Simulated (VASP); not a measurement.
# CaBi2H4 (I4/mmm) in VASP: single point with PBEsol

Aim: the single point of CaBi2H4 with PBEsol.

Program: VASP 6.6.1. These are calculated values, not measurements. Logs are shortened: lines on timing, memory, paths and dates and some standing lists are left out, and cuts for length are marked.

## Step 1: The cell of the first run

The structure is tetragonal, space group I4/mmm (No. 139). The conventional cell has a = 4.286 Å, b = 4.286 Å, c = 14.133 Å, α = 90.00°, β = 90.00°, γ = 90.00°. Bi (site symmetry 4mm) has 9 H at 2.83 to 3.03 Å and 4 Ca at 3.70 Å within 3.7 Å. Ca (site symmetry 4/mmm) has 6 H at 2.12 to 2.14 Å within 2.8 Å. H (site symmetry 4mm) has 1 Ca at 2.12 Å and 5 Bi at 2.83 to 3.03 Å and 4 H at 3.01 Å within 3.1 Å. H (site symmetry mmm) has 2 Ca at 2.14 Å within 2.8 Å.

## Step 2: Single point, PBEsol

The input, POSCAR:

```
CaBi2H4
1.0
    0.0000000000      4.2857800000      0.0000000000
    4.2857800000      0.0000000000      0.0000000000
    2.1428900000      2.1428900000     -7.0667350000
Bi Ca H
2 1 4
Direct
    0.3500000000      0.3500000000      0.3000000000
    0.6500000000      0.6500000000      0.7000000000
    0.0000000000      0.0000000000      0.0000000000
    0.1500000000      0.1500000000      0.7000000000
    0.8500000000      0.8500000000      0.3000000000
    0.0000000000      0.5000000000      0.0000000000
    0.5000000000      0.0000000000      0.0000000000
```

The input, INCAR.step1:

```
ALGO = Normal
EDIFF = 1E-6
ENCUT = 400
GGA = PS
GGA_COMPAT = False
ISIF = 2
ISMEAR = -1
ISYM = 0
LASPH = True
LCHARG = True
LORBIT = 11
LREAL = False
LWAVE = False
NBANDS = 31
NEDOS = 2001
NELM = 120
PREC = Accurate
SIGMA = 0.0631
```

The input, KPOINTS.step1:

```
k-points
0
Gamma
  8 8 5
```

The input, INCAR.step2:

```
ALGO = Normal
EDIFF = 1E-6
ENCUT = 400
GGA = PS
GGA_COMPAT = False
ICHARG = 11
ISIF = 2
ISMEAR = -5
ISYM = 0
LASPH = True
LCHARG = False
LORBIT = 11
LREAL = False
LWAVE = False
NEDOS = 2001
NELM = 120
PREC = Accurate
SIGMA = 0.0631
```

The input, KPOINTS.step2:

```
k-points
0
Gamma
  12 12 8
```

Potentials or basis: VASP PAW PBE potentials, release 64 (Bi_d, Ca_sv, H).

Run with:

```
> cat potpaw_PBE.64/Bi_d/POTCAR potpaw_PBE.64/Ca_sv/POTCAR potpaw_PBE.64/H/POTCAR > POTCAR
> cp INCAR.step1 INCAR
> cp KPOINTS.step1 KPOINTS
> mpirun -np 1 vasp_std > vasp.out
> cp INCAR.step2 INCAR
> cp KPOINTS.step2 KPOINTS
> mpirun -np 1 vasp_std > vasp.out
```

OUTCAR:

```text
EDIFF = 1E-6
   ENCUT = 400
   GGA = PS
   ICHARG = 11
   ISIF = 2
   ISMEAR = -5
   ISYM = 0
   LASPH = True
   LORBIT = 11
   LREAL = False
   NELM = 120
   PREC = Accurate

 ion  position               nearest neighbor table
   1  0.350  0.350  0.300-
   2  0.650  0.650  0.700-
   3  0.000  0.000  0.000-
   4  0.150  0.150  0.700-
   5  0.850  0.850  0.300-
   6  0.000  0.500  0.000-
   7  0.500  0.000  0.000-

IMPORTANT INFORMATION: All symmetrisations will be switched off!
NOSYMM: (Re-)initialisation of all symmetry stuff for point group C_1.

----------------------------------------------------------------------------------------

                                     Primitive cell

  volume of cell :     129.8012

  direct lattice vectors                    reciprocal lattice vectors
     0.000000000  4.285780000  0.000000000     0.000000000  0.233329756  0.070754033
     4.285780000  0.000000000  0.000000000     0.233329756  0.000000000  0.070754033
     2.142890000  2.142890000 -7.066735000     0.000000000  0.000000000 -0.141508066

  length of vectors
     4.285780000  4.285780000  7.689128602     0.243821467  0.243821467  0.141508066

  position of ions in fractional coordinates (direct lattice)
     0.350000000  0.350000000  0.300000000
     0.650000000  0.650000000  0.700000000
     0.000000000  0.000000000  0.000000000
     0.150000000  0.150000000  0.700000000
     0.850000000  0.850000000  0.300000000
     0.000000000  0.500000000  0.000000000
     0.500000000  0.000000000  0.000000000

  ion indices of the primitive-cell ions
   primitive index   ion index
                 1           1
                 2           2
                 3           3
                 4           4
                 5           5
                 6           6
                 7           7

----------------------------------------------------------------------------------------

 KPOINTS: k-points

Automatic generation of k-mesh.
 Grid dimensions read from file:
 generate k-points for:   12   12    8

 Generating k-lattice:

  Cartesian coordinates                     Fractional coordinates (reciprocal lattice)
     0.000000000  0.019444146  0.005896169     0.083333333  0.000000000  0.000000000
     0.019444146  0.000000000  0.005896169     0.000000000  0.083333333  0.000000000
     0.000000000  0.000000000 -0.017688508     0.000000000  0.000000000  0.125000000

  Length of vectors
     0.020318456  0.020318456  0.017688508

  Shift w.r.t. Gamma in fractional coordinates (k-lattice)
     0.000000000  0.000000000  0.000000000

 -----------------------------------------------------------------------------
|                                                                             |
|           W    W    AA    RRRRR   N    N  II  N    N   GGGG   !!!           |
|           W    W   A  A   R    R  NN   N  II  NN   N  G    G  !!!           |
|           W    W  A    A  R    R  N N  N  II  N N  N  G       !!!           |
|           W WW W  AAAAAA  RRRRR   N  N N  II  N  N N  G  GGG   !            |
|           WW  WW  A    A  R   R   N   NN  II  N   NN  G    G                |
|           W    W  A    A  R    R  N    N  II  N    N   GGGG   !!!           |
|                                                                             |
|     Your reciprocal lattice and k-lattice belong to different lattice       |
|     classes:                                                                |
|                                                                             |
|        The reciprocal lattice is body-centered tetragonal,                  |
|        whereas your k-lattice is base-centered monoclinic.                  |
|                                                                             |
|     Results are often still useful ...                                      |
|                                                                             |
 -----------------------------------------------------------------------------

 WARNING: IBZKPT: internal override: KBLOWUP is changed to .FALSE.
      ... skipping the blow-up phase ...

 TETIRR: Found   3456 inequivalent tetrahedra from     6912

 Subroutine IBZKPT returns following result:
 ===========================================

 Found    580 irreducible k-points:

 Following reciprocal coordinates:
            Coordinates               Weight
  0.000000  0.000000  0.000000      1.000000
  0.083333  0.000000 -0.000000      2.000000
  0.166667  0.000000 -0.000000      2.000000
  0.250000  0.000000  0.000000      2.000000
  0.333333  0.000000  0.000000      2.000000
  0.416667  0.000000 -0.000000      2.000000
[... 16 lines left out ...]
  0.250000  0.166667  0.000000      2.000000
  0.333333  0.166667  0.000000      2.000000
 [... further k-points ...]
   k-points           NKPTS =    580   k-points in BZ     NKDIM =    580   number of bands    NBANDS=     26
   number of dos      NEDOS =   2001   number of ions     NIONS =      7
   total plane-waves  NPLWV =  39200
   dimension x,y,z NGX =    28 NGY =   28 NGZ =   50
   dimension x,y,z NGXF=    56 NGYF=   56 NGZF=  100
   ions per type =               2   1   4
   NGX,Y,Z   is equivalent  to a cutoff of  10.86, 10.86, 10.81 a.u.
   NGXF,Y,Z  is equivalent  to a cutoff of  21.72, 21.72, 21.62 a.u.
 SYSTEM =  unknown system
   PREC   = accura    normal or accurate (medium, high low for compatibility)
   ISTART =      0    job   : 0-new  1-cont  2-samecut
   ICHARG =     11    charge: 1-file 2-atom 10-const
   ISPIN  =      1    spin polarized calculation?
   LNONCOLLINEAR =      F non collinear calculations
   LSORBIT =      F    spin-orbit coupling
   LASPH  =      T    aspherical Exc in radial PAW
   ENCUT  =  400.0 eV  29.40 Ry    5.42 a.u.   6.99  6.99 12.54*2*pi/ulx,y,z
   NELM   =    120;   NELMIN=  2; NELMDL=  0     # of ELM steps
   EDIFF  = 0.1E-05   stopping-criterion for ELM
   LREAL  =      F    real-space projection
   EDIFFG = 0.1E-04   stopping-criterion for IOM
   NSW    =      0    number of steps for IOM
   IBRION =     -1    ionic relax: 0-MD 1-quasi-New 2-CG
   NFREE  =      0    steps in history (QN), initial steepest desc. (CG)
   ISIF   =      2    stress and relaxation
   ISYM   =      0    0-nonsym 1-usesym 2-fastsym
   POTIM  = 0.5000    time-step for ionic-motion
   TEBEG  =    0.0;   TEEND  =   0.0 temperature during run
   PSTRESS=    0.0 pullay stress
   NELECT =      44.0000    total number of electrons
   NUPDOWN=      -1.0000    fix difference up-down
   EMIN   =  10.00;   EMAX   =-10.00  energy-range for DOS
   EFERMI =   0.00;   METHOD = LEGACY
   ISMEAR =    -5;   SIGMA  =   0.06  broadening in eV -4-tet -1-fermi 0-gaus
   EFERMI_NEDOS =   21; number of points for ismear=-14 and -15
   IALGO  =     38    algorithm
   IMIX   =      4    mixing-type and parameters
     AMIX     =   0.40;   BMIX     =  1.00
     AMIX_MAG =   1.60;   BMIX_MAG =  1.00
  volume/ion in A,a.u.               =      18.54       125.13
  Fermi-wavevector in a.u.,A,eV,Ry     =   1.141474  2.157074 17.727901  1.302964
  Thomas-Fermi vector in A             =   2.278175
   LORBIT       =     11    0 simple, 1 ext, 2 COOP (PROOUT), +10 PAW based schemes
   GGA     = PS    functional components
   LHFCALC =     F    Hartree Fock is set to
   AEXX    =    0.0000 exact exchange contribution
   IVDW    =     0    specifies the selected vdW correction
   LEPSILON=     F    determine dielectric tensor
   LRPA    =     F    only Hartree local field effects (RPA)
 non-spin polarized calculation
 Fermi weights with tetrahedron method with Bloechl corrections
  energy-cutoff  :      400.00
  volume of cell :      129.80
 maximum number of plane-waves:      2385

 number of electron      44.0000034 magnetization

 Free energy of the ion-electron system (eV)
  ---------------------------------------------------
  ext. energy  EPLUGINS =         0.00000000
  ---------------------------------------------------
  free energy    TOTEN  =       -20.54629222 eV

  energy without entropy =      -20.54629222  energy(sigma->0) =      -20.54629222

 E-fermi :   3.4265     XC(G=0):  -9.1574

 val. band max:        3.4728666137   @ k =   0.5000   0.2500   0.3750
 cond. band min:       3.3650752029   @ k =  -0.3333  -0.1667   0.3750
 fundamental gap:     -0.1077914108
 Fermi energy:         3.4265417155

 k-point     1 :       0.0000    0.0000    0.0000
  band No.  band energies     occupation
      1     -36.1004      2.00000
      2     -19.7379      2.00000
      3     -19.7379      2.00000
      4     -19.7365      2.00000
      5     -19.7361      2.00000
      6     -19.7352      2.00000
[... 18 lines left out ...]
     25       4.1257      0.00000
     26       5.2168      0.00000

 k-point     2 :       0.0833    0.0000   -0.0000
  band No.  band energies     occupation
      1     -36.1002      2.00000
      2     -19.7381      2.00000
      3     -19.7378      2.00000
      4     -19.7367      2.00000
      5     -19.7357      2.00000
      6     -19.7340      2.00000
[... 18 lines left out ...]
     25       4.4075      0.00000
     26       5.2113      0.00000

 k-point     3 :       0.1667    0.0000   -0.0000
  band No.  band energies     occupation
      1     -36.0998      2.00000
      2     -19.7386      2.00000
      3     -19.7376      2.00000
      4     -19.7372      2.00000
      5     -19.7343      2.00000
      6     -19.7313      2.00000
[... 18 lines left out ...]
     25       4.7673      0.00000
     26       5.1838      0.00000

 k-point     4 :       0.2500    0.0000    0.0000
  band No.  band energies     occupation
      1     -36.0991      2.00000
      2     -19.7389      2.00000
      3     -19.7378      2.00000
      4     -19.7371      2.00000
      5     -19.7333      2.00000
      6     -19.7307      2.00000
[... 18 lines left out ...]
     25       4.8875      0.00000
     26       5.1860      0.00000
[... 496 lines left out ...]
      1     -36.0992      2.00000
      2     -19.7404      2.00000
      3     -19.7381      2.00000
      4     -19.7364      2.00000
      5     -19.7320      2.00000
      6     -19.7304      2.00000
[... 18 lines left out ...]
     25       4.9068      0.00000
     26       5.4526      0.00000

 k-point    23 :       0.2500    0.1667    0.0000
  band No.  band energies     occupation
      1     -36.0985      2.00000
      2     -19.7414      2.00000
      3     -19.7380      2.00000
      4     -19.7362      2.00000
      5     -19.7332      2.00000
      6     -19.7292      2.00000
[... 18 lines left out ...]
     25       4.9000      0.00000
     26       5.4264      0.00000

 k-point    24 :       0.3333    0.1667    0.0000
  band No.  band energies     occupation
      1     -36.0979      2.00000
      2     -19.7420      2.00000
      3     -19.7382      2.00000
      4     -19.7370      2.00000
      5     -19.7333      2.00000
      6     -19.7295      2.00000
[... 18 lines left out ...]
     25       4.5009      0.00000
     26       5.3452      0.00000

 [... further k-points ...]

------------------------ aborting loop because EDIFF is reached ----------------------------------------

  FORCE on cell =-STRESS in cart. coord.  units (eV):
  Direction    XX          YY          ZZ          XY          YZ          ZX
  --------------------------------------------------------------------------------------
  -------------------------------------------------------------------------------------
  Total       -5.5831165     -5.5831134     -5.1007417      0.0076068     -0.0286779     -0.0286804
  in kB      -68.9141996    -68.9141616    -62.9600924      0.0938932     -0.3539806     -0.3540114
  external PRESSURE =     -66.9294845 kB  Pullay stress =       0.0000000 kB

 VOLUME and BASIS-vectors are now :
 -----------------------------------------------------------------------------
  energy-cutoff  :      400.00
  volume of cell :      129.80
      direct lattice vectors                 reciprocal lattice vectors
     0.000000000  4.285780000  0.000000000     0.000000000  0.233329756  0.070754033
     4.285780000  0.000000000  0.000000000     0.233329756  0.000000000  0.070754033
     2.142890000  2.142890000 -7.066735000     0.000000000  0.000000000 -0.141508066

 POSITION                                       TOTAL-FORCE (eV/Angst)
 -----------------------------------------------------------------------------------
      2.14289      2.14289     -2.12002        -0.000554     -0.000552     -0.033153
      4.28578      4.28578     -4.94671         0.000555      0.000553      0.033134
      0.00000      0.00000      0.00000         0.000001     -0.000001      0.000058
      2.14289      2.14289     -4.94671        -0.000772     -0.000771      0.798507
      4.28578      4.28578     -2.12002         0.000771      0.000771     -0.798526
      2.14289      0.00000      0.00000        -0.000000     -0.000001     -0.000011
      0.00000      2.14289      0.00000         0.000000     -0.000001     -0.000010
 -----------------------------------------------------------------------------------
    total drift:                                0.000002      0.000001      0.000039

  FREE ENERGIE OF THE ION-ELECTRON SYSTEM (eV)
  ---------------------------------------------------
  free  energy   TOTEN  =       -20.5462922248 eV

  energy  without entropy=      -20.5462922248  energy(sigma->0) =      -20.54629222

 total charge

# of ion       s       p       d       tot
------------------------------------------
    1        1.565   1.079   9.906  12.550
    2        1.565   1.079   9.906  12.550
    3        2.042   5.863   0.329   8.235
    4        0.435   0.004   0.000   0.439
    5        0.435   0.004   0.000   0.439
    6        0.477   0.004   0.000   0.480
    7        0.477   0.004   0.000   0.480
--------------------------------------------------
tot          6.996   8.035  20.142  35.173
```

It took 31 min on 1 thread of Intel Xeon 8259CL, shared host; peak memory 1.2 GiB.

What came out:

- Valence electrons inside the program's atomic spheres: Bi 12.55; Ca 8.23; H 0.44, 0.48 (each value once)

Levels at points of the mesh, in eV from the Fermi level:
| k point | band 20 | band 21 | band 22 | band 23 | band 24 | band 25 |
| --- | --- | --- | --- | --- | --- | --- |
| (0.00, 0.00, 0.00) | -2.26 | -0.20 | -0.20 | 0.59 | 0.70 | 0.70 |
| (0.50, 0.00, 0.00) | -2.73 | 0.24 | 0.44 | 0.86 | 1.03 | 1.43 |
| (0.00, 0.50, 0.00) | -2.73 | 0.24 | 0.44 | 0.86 | 1.03 | 1.43 |
| (0.50, 0.50, 0.00) | -2.59 | -2.48 | -1.35 | -0.97 | -0.58 | 0.98 |
| (0.00, 0.00, 0.50) | -2.15 | -0.46 | -0.29 | -0.29 | 0.85 | 0.85 |
| (0.50, 0.00, 0.50) | -2.73 | 0.24 | 0.44 | 0.86 | 1.03 | 1.43 |
| (0.00, 0.50, 0.50) | -2.73 | 0.24 | 0.44 | 0.86 | 1.03 | 1.43 |
| (0.50, 0.50, 0.50) | -2.59 | -2.48 | -1.35 | -0.97 | -0.58 | 0.98 |

Caveat: the PAW data sets were made with another functional, which shifts forces and pressure a little; spin-orbit coupling is left out, which moves the levels of the heavy elements.
